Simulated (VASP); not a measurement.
# TaOs in VASP: notebook

The runs below take TaOs through single point, with PBE.

All numbers are computed with VASP 6.6.1; they aren't measurements. Logs are shortened: lines on timing, memory, paths and dates and some standing lists are left out, and cuts for length are marked.

## 1. The cell of the first run

The typed cell holds 8 atoms: a = 2.900 Å, b = 5.775 Å, c = 8.069 Å, α = 90.00°, β = 90.00°, γ = 104.36°.

## 2. Single point, PBE

INCAR reads:

```
  PREC = Accurate
  ENCUT = 520
  EDIFF = 1E-6
  ISMEAR = 0
  SIGMA = 0.1
  LREAL = F
  LASPH = T
  NELM = 60
  ALGO = Fast
  ISIF = 2
  LWAVE = F
  LCHARG = T
  GGA = PE
  LELF = T
  LVHAR = T
  NBANDS = 48
```

KPOINTS reads:

```
Automatic mesh
0
Gamma
  6 4 2
```

POSCAR reads:

```
TaOs
1.0
    2.8875515868     -0.2275736815      0.1402478366
   -0.9973154598      5.6863982002      0.1410741232
   -0.4128428589     -0.2724057640      8.0543077992
Ta Os
4 4
Direct
    0.6249917492      0.5416363192      0.5352788140
    0.6250065784      0.5416908881      0.9647210064
    0.1250008218      0.0416685594      0.4647209990
    0.1250254672      0.0416658794      0.0352797918
    0.8464974372      0.3302900126      0.2499981314
    0.9035318954      0.2530485649      0.7500056040
    0.4034821771      0.7530679571      0.2500010300
    0.3464638736      0.8302651526      0.7499946236
```

Potentials or basis: VASP PAW PBE potentials, release 64 (Ta_pv, Os).

Started as:

```bash
cat potpaw_PBE.64/Ta_pv/POTCAR potpaw_PBE.64/Os/POTCAR > POTCAR
mpirun -np 1 vasp_std > vasp.out
```

OUTCAR:

```text
PREC = Accurate
   ENCUT = 520
   EDIFF = 1E-6
   ISMEAR = 0
   LREAL = F
   LASPH = T
   NELM = 60
   ISIF = 2
   GGA = PE

 ion  position               nearest neighbor table
   1  0.625  0.542  0.535-   6 2.66   8 2.66   5 2.76   7 2.76   8 2.90   6 2.90   3 2.95   3 2.95
                             5 3.24   7 3.24   2 3.47   3 3.58   3 3.58
   2  0.625  0.542  0.965-   8 2.66   6 2.66   7 2.76   5 2.76   8 2.90   6 2.90   4 2.95   4 2.95
                             7 3.24   5 3.24   1 3.47   4 3.58   4 3.58
   3  0.125  0.042  0.465-   7 2.66   5 2.66   6 2.76   8 2.76   7 2.90   5 2.90   1 2.95   1 2.95
                             6 3.24   8 3.24   4 3.47   1 3.58   1 3.58
   4  0.125  0.042  0.035-   7 2.66   5 2.66   6 2.76   8 2.76   5 2.90   7 2.90   2 2.95   2 2.95
                             6 3.24   8 3.24   3 3.47   2 3.58   2 3.58
   5  0.846  0.330  0.250-   7 2.57   4 2.66   3 2.66   1 2.76   2 2.76   4 2.90   3 2.90   7 3.03
                             1 3.24   2 3.24   7 3.26
   6  0.904  0.253  0.750-   8 2.57   1 2.66   2 2.66   4 2.76   3 2.76   2 2.90   1 2.90   8 3.03
                             3 3.24   4 3.24   8 3.26
   7  0.403  0.753  0.250-   5 2.57   4 2.66   3 2.66   2 2.76   1 2.76   3 2.90   4 2.90   5 3.03
                             2 3.24   1 3.24   5 3.26
   8  0.346  0.830  0.750-   6 2.57   2 2.66   1 2.66   3 2.76   4 2.76   2 2.90   1 2.90   6 3.03
                             4 3.24   3 3.24   6 3.26

  LATTYP: Found a simple monoclinic cell.
 ALAT       =     7.0758219360
 B/A-ratio  =     1.1404301495
 C/A-ratio  =     1.2922180032
 COS(beta)  =    -0.9680506785

  Lattice vectors:

 A1 = (  -3.8848670466,   5.9139718817,   0.0008262866)
 A2 = (  -0.4128428589,  -0.2724057640,   8.0543077992)
 A3 = (   6.7724186334,  -6.1415455632,   0.1394215500)

Analysis of symmetry for initial positions (statically):
=====================================================================
 Subroutine PRICEL returns:
 Original cell was already a primitive cell.

 Routine SETGRP: Setting up the symmetry group for a
 simple monoclinic supercell.

 Subroutine GETGRP returns: Found  1 space group operations
 (whereof  1 operations were pure point group operations)
 out of a pool of  4 trial point group operations.

The static configuration has the point symmetry C_1 .

Analysis of symmetry for dynamics (positions and initial velocities):
=====================================================================
 Subroutine PRICEL returns:
 Original cell was already a primitive cell.

 Routine SETGRP: Setting up the symmetry group for a
 simple monoclinic supercell.

 Subroutine GETGRP returns: Found  1 space group operations
 (whereof  1 operations were pure point group operations)
 out of a pool of  4 trial point group operations.

The dynamic configuration has the point symmetry C_1 .

 Subroutine INISYM returns: Found  1 space group operations
 (whereof  1 operations are pure point group operations),
 and found     1 'primitive' translations

----------------------------------------------------------------------------------------

                                     Primitive cell

  volume of cell :     130.9134

  direct lattice vectors                    reciprocal lattice vectors
     2.887551587 -0.227573682  0.140247837     0.350143138  0.060913886  0.020007602
    -0.997315460  5.686398200  0.141074123     0.013709399  0.178095814  0.006726109
    -0.412842859 -0.272405764  8.054307799    -0.006337088 -0.004180092  0.123690964

  length of vectors
     2.899898861  5.774916841  8.069480668     0.355964918  0.178749286  0.123923712

  position of ions in fractional coordinates (direct lattice)
     0.624991749  0.541636319  0.535278814
     0.625006578  0.541690888  0.964721006
     0.125000822  0.041668559  0.464720999
     0.125025467  0.041665879  0.035279792
     0.846497437  0.330290013  0.249998131
     0.903531895  0.253048565  0.750005604
     0.403482177  0.753067957  0.250001030
     0.346463874  0.830265153  0.749994624

  ion indices of the primitive-cell ions
   primitive index   ion index
                 1           1
                 2           2
                 3           3
                 4           4
                 5           5
                 6           6
                 7           7
                 8           8
[... 32 lines left out ...]
|     classes:                                                                |
|                                                                             |
|        The reciprocal lattice is triclinic,                                 |
|        whereas your k-lattice is simple monoclinic.                         |
|                                                                             |
|     Results are often still useful ...                                      |
|                                                                             |
 -----------------------------------------------------------------------------

 Subroutine IBZKPT returns following result:
 ===========================================

 Found     28 irreducible k-points:

 Following reciprocal coordinates:
            Coordinates               Weight
  0.000000  0.000000  0.000000      1.000000
  0.166667  0.000000  0.000000      2.000000
  0.333333 -0.000000  0.000000      2.000000
  0.500000  0.000000  0.000000      1.000000
 -0.000000  0.250000 -0.000000      2.000000
  0.166667  0.250000  0.000000      2.000000
[... 16 lines left out ...]
 -0.333333  0.250000  0.500000      2.000000
 -0.166667  0.250000  0.500000      2.000000
 [... further k-points ...]
   k-points           NKPTS =     28   k-points in BZ     NKDIM =     28   number of bands    NBANDS=     48
   number of dos      NEDOS =    301   number of ions     NIONS =      8
   total plane-waves  NPLWV =  69120
   dimension x,y,z NGX =    24 NGY =   48 NGZ =   60
   dimension x,y,z NGXF=    48 NGYF=   96 NGZF=  120
   ions per type =               4   4
   NGX,Y,Z   is equivalent  to a cutoff of  13.76, 13.82, 12.36 a.u.
   NGXF,Y,Z  is equivalent  to a cutoff of  27.52, 27.64, 24.72 a.u.
 SYSTEM =  unknown system
   PREC   = accura    normal or accurate (medium, high low for compatibility)
   ISTART =      0    job   : 0-new  1-cont  2-samecut
   ICHARG =      2    charge: 1-file 2-atom 10-const
   ISPIN  =      1    spin polarized calculation?
   LNONCOLLINEAR =      F non collinear calculations
   LSORBIT =      F    spin-orbit coupling
   LASPH  =      T    aspherical Exc in radial PAW
   ENCUT  =  520.0 eV  38.22 Ry    6.18 a.u.   5.39 10.74 15.00*2*pi/ulx,y,z
   NELM   =     60;   NELMIN=  2; NELMDL= -5     # of ELM steps
   EDIFF  = 0.1E-05   stopping-criterion for ELM
   LREAL  =      F    real-space projection
   EDIFFG = 0.1E-04   stopping-criterion for IOM
   NSW    =      0    number of steps for IOM
   IBRION =     -1    ionic relax: 0-MD 1-quasi-New 2-CG
   NFREE  =      0    steps in history (QN), initial steepest desc. (CG)
   ISIF   =      2    stress and relaxation
   ISYM   =      2    0-nonsym 1-usesym 2-fastsym
   POTIM  = 0.5000    time-step for ionic-motion
   TEBEG  =    0.0;   TEEND  =   0.0 temperature during run
   PSTRESS=    0.0 pullay stress
   NELECT =      76.0000    total number of electrons
   NUPDOWN=      -1.0000    fix difference up-down
   EMIN   =  10.00;   EMAX   =-10.00  energy-range for DOS
   EFERMI =   0.00;   METHOD = LEGACY
   ISMEAR =     0;   SIGMA  =   0.10  broadening in eV -4-tet -1-fermi 0-gaus
   EFERMI_NEDOS =   21; number of points for ismear=-14 and -15
   IALGO  =     68    algorithm
   IMIX   =      4    mixing-type and parameters
     AMIX     =   0.40;   BMIX     =  1.00
     AMIX_MAG =   1.60;   BMIX_MAG =  1.00
  volume/ion in A,a.u.               =      16.36       110.43
  Fermi-wavevector in a.u.,A,eV,Ry     =   1.365687  2.580775 25.376256  1.865102
  Thomas-Fermi vector in A             =   2.491894
   LORBIT       =      0    0 simple, 1 ext, 2 COOP (PROOUT), +10 PAW based schemes
   GGA     = PE    functional components
   LHFCALC =     F    Hartree Fock is set to
   AEXX    =    0.0000 exact exchange contribution
   IVDW    =     0    specifies the selected vdW correction
   LEPSILON=     F    determine dielectric tensor
   LRPA    =     F    only Hartree local field effects (RPA)
 non-spin polarized calculation
 RMM-DIIS sequential band-by-band and
 Gauss-broadening in eV      SIGMA  =   0.10
  energy-cutoff  :      520.00
  volume of cell :      130.91
 maximum number of plane-waves:      3550
 NGX is ok and might be reduce to    24
   NGX = 11   NGY = 21   NGZ = 31

 number of electron      76.0000001 magnetization

 Free energy of the ion-electron system (eV)
  ---------------------------------------------------
  ext. energy  EPLUGINS =         0.00000000
  ---------------------------------------------------
  free energy    TOTEN  =       -93.63160746 eV

  energy without entropy =      -93.61330292  energy(sigma->0) =      -93.62245519

 E-fermi :   7.2726     XC(G=0): -13.1232

 val. band max:        7.2408827476   @ k =   0.1667   0.2500   0.5000
 cond. band min:       7.2888568421   @ k =   0.5000   0.5000   0.5000
 fundamental gap:      0.0479740945
 Fermi energy:         7.2726302459

 k-point     1 :       0.0000    0.0000    0.0000
  band No.  band energies     occupation
      1     -27.5755      2.00000
      2     -27.5521      2.00000
      3     -27.3610      2.00000
      4     -27.2874      2.00000
      5     -27.2661      2.00000
      6     -27.2458      2.00000
[... 1213 lines left out ...]
     47       9.4354      0.00000
     48       9.4554      0.00000

 [... further k-points ...]

------------------------ aborting loop because EDIFF is reached ----------------------------------------

  FORCE on cell =-STRESS in cart. coord.  units (eV):
  Direction    XX          YY          ZZ          XY          YZ          ZX
  --------------------------------------------------------------------------------------
  -------------------------------------------------------------------------------------
  Total        0.0897203     -0.2529833     -0.2752758      0.0390438      0.0041053      0.0206254
  in kB        1.0980372     -3.0961232     -3.3689489      0.4778360      0.0502425      0.2524231
  external PRESSURE =      -1.7890116 kB  Pullay stress =       0.0000000 kB

 VOLUME and BASIS-vectors are now :
 -----------------------------------------------------------------------------
  energy-cutoff  :      520.00
  volume of cell :      130.91
      direct lattice vectors                 reciprocal lattice vectors
     2.887551587 -0.227573682  0.140247837     0.350143138  0.060913886  0.020007602
    -0.997315460  5.686398200  0.141074123     0.013709399  0.178095814  0.006726109
    -0.412842859 -0.272405764  8.054307799    -0.006337088 -0.004180092  0.123690964

 POSITION                                       TOTAL-FORCE (eV/Angst)
 -----------------------------------------------------------------------------------
      1.04353      2.79192      4.47536        -0.000628      0.000812      0.016289
      0.86622      2.67524      7.93423         0.000674     -0.000401     -0.016268
      0.12753      0.08190      3.76642         0.000164     -0.000041     -0.016318
      0.30490      0.19887      0.30757        -0.001020      0.000135      0.016223
      2.01169      1.61742      2.17888         0.011678     -0.008298      0.000397
      2.04699      1.02901      6.20319        -0.012834      0.007831     -0.000357
      0.31082      4.12232      2.17641        -0.010878      0.007281     -0.000268
     -0.13723      4.43807      6.20641         0.012843     -0.007319      0.000303
 -----------------------------------------------------------------------------------
    total drift:                                0.000002      0.000031      0.000004

  FREE ENERGIE OF THE ION-ELECTRON SYSTEM (eV)
  ---------------------------------------------------
  free  energy   TOTEN  =       -93.6316074640 eV

  energy  without entropy=      -93.6133029237  energy(sigma->0) =      -93.62245519
```

Wall time 7 min (1 thread of Oxide Virtual Turin-like, shared host); peak memory 0.29 GiB.

What came out:

| Property | Result |
| --- | --- |
| Free energy | -93.6316 eV |
| Pressure | -0.2 GPa |
| Largest force | 0.016 eV/Å |
| Band gap on the k mesh | zero (bands 38 and 39 overlap by 1.18 eV) |

Forces on the atoms (eV/Å):
```
Ta  -0.001  0.001  0.016
Ta   0.001  0.000 -0.016
Ta   0.000  0.000 -0.016
Ta  -0.001  0.000  0.016
Os   0.012 -0.008  0.000
Os  -0.013  0.008  0.000
Os  -0.011  0.007  0.000
Os   0.013 -0.007  0.000
```

Stress tensor (GPa, compression positive):
```
 0.11  0.05  0.03
 0.05 -0.31  0.01
 0.03  0.01 -0.34
```

Levels at points of the mesh, in eV from the Fermi level:
```
           k point  band 36  band 37  band 38  band 39  band 40  band 41
(0.00, 0.00, 0.00)    -0.71    -0.62    -0.49    -0.29     0.04     0.26
(0.50, 0.00, 0.00)    -1.03    -0.45    -0.45     1.54     1.54     2.01
(0.00, 0.50, 0.00)    -1.43    -0.83    -0.83    -0.24    -0.24     0.38
(0.50, 0.50, 0.00)    -0.24     0.30     0.33     1.09     1.51     1.85
(0.00, 0.00, 0.50)    -1.04    -0.48    -0.48    -0.43    -0.43     0.33
(0.50, 0.00, 0.50)    -0.93    -0.27    -0.27     0.70     0.71     1.80
(0.00, 0.50, 0.50)    -1.26    -0.70    -0.70    -0.31    -0.31     0.40
(0.50, 0.50, 0.50)     0.02     0.10     0.10     1.14     1.14     1.79
```

Caveat: the k points lie up to 0.39 Å⁻¹ apart, too coarse for converged energies and pressures of a metal; spin-orbit coupling is left out, which moves the levels of the heavy elements.

## 3. Single point, PBE, collinear spin

INCAR reads:

```
ALGO     = Normal         # electronic algorithm
EDIFF    = 1E-6           # SCF threshold, eV
ENCUT    = 520            # plane-wave cutoff, eV
GGA      = PE             # functional
ISIF     = 2              # what is computed and relaxed
ISMEAR   = 0              # smearing method
ISPIN    = 2              # spin polarisation
LASPH    = True           # aspherical terms in the spheres
LCHARG   = False          # write CHGCAR
LMAXMIX  = 4              # l up to which the mixer works
LORBIT   = 11             # projections on sites
LREAL    = False          # projectors in reciprocal space
LWAVE    = False          # write WAVECAR
MAGMOM   = 0 0 1 1        # initial moments
NBANDS   = 31             # bands
NELM     = 150            # most SCF steps
PREC     = Accurate       # precision mode
SIGMA    = 0.1            # smearing width, eV
```

KPOINTS reads:

```
k-points
0
Gamma
  4 4 6
```

POSCAR reads:

```
TaOs
1.0
    2.8918376419     -4.0347403340      0.0000000000
    2.8918376419      4.0347403340      0.0000000000
   -0.7357474483      0.0000000000      2.8050114251
Ta Os
2 2
Direct
    0.7852934623      0.2147065377      0.0000000000
    0.2147065377      0.7852934623      0.0000000000
    0.7113735167      0.7113735167      0.4328455639
    0.2886264833      0.2886264833      0.5671544361
```

Potentials or basis: VASP PAW PBE potentials, release 64 (Ta_pv, Os).

Started as:

```bash
cat potpaw_PBE.64/Ta_pv/POTCAR potpaw_PBE.64/Os/POTCAR > POTCAR
mpirun -np 1 vasp_std > vasp.out
```

Wall time 3.3 min (1 thread of Oxide Virtual Turin-like, shared host); peak memory 0.24 GiB.

The run converged. Its results:

```yaml
Free_energy: -46.7810 eV
Pressure: 0.1 GPa
Largest_force: 0.058 eV/Å
Band_gap_on_the_k_mesh: zero (filled and empty bands overlap)
Net_moment: 0.00 μB per cell
Valence_electrons_inside_the_program's_atomic_spheres: Ta 8.88; Os 7.38
```

Forces on the atoms (eV/Å):
```
Ta   0.000  0.023  0.000
Ta   0.000 -0.023  0.000
Os  -0.040  0.000 -0.041
Os   0.040  0.000  0.041
```

Stress tensor (GPa, compression positive):
```
-0.23  0.00 -0.99
 0.00  0.10  0.00
-0.99  0.00  0.54
```

Levels at points of the mesh, in eV from the Fermi level:
Spin up:
```csv
k point,band 17,band 18,band 19,band 20,band 21,band 22
"(0.00, 0.00, 0.00)",-0.47,-0.28,0.06,0.28,0.34,1.44
"(0.50, 0.00, 0.00)",-1.40,-1.24,-0.68,-0.29,0.42,0.74
"(0.50, 0.50, 0.00)",-0.88,-0.85,-0.80,-0.75,-0.59,0.48
"(0.00, 0.00, 0.50)",-1.49,-1.09,-0.90,-0.21,1.53,2.07
"(0.50, 0.00, 0.50)",-1.15,-0.91,-0.25,0.72,1.82,2.37
"(0.50, 0.50, 0.50)",0.32,0.35,1.11,1.87,2.18,2.22
```
Spin down:
```tsv
k point	band 15	band 16	band 17	band 18	band 19	band 20	band 21	band 22	band 23	band 24
(0.00, 0.00, 0.00)	-1.61	-0.68	-0.47	-0.28	0.06	0.28	0.34	1.44	1.58	1.68
(0.50, 0.00, 0.00)	-2.18	-2.00	-1.40	-1.24	-0.68	-0.29	0.42	0.74	1.49	2.34
(0.50, 0.50, 0.00)	-2.03	-1.80	-0.88	-0.85	-0.80	-0.75	-0.59	0.48	1.11	1.71
(0.00, 0.00, 0.50)	-2.42	-2.03	-1.49	-1.09	-0.90	-0.21	1.53	2.07	2.11	2.28
(0.50, 0.00, 0.50)	-2.62	-2.40	-1.15	-0.91	-0.25	0.72	1.82	2.37	2.69	2.87
(0.50, 0.50, 0.50)	-1.19	-0.48	0.32	0.35	1.11	1.87	2.18	2.22	3.04	3.15
```

Caveat: the k points lie up to 0.37 Å⁻¹ apart, too coarse for converged energies and pressures of a metal; spin-orbit coupling is left out, which moves the levels of the heavy elements.

The gap in the log of VASP goes by the Fermi energy; the results here count the filled bands.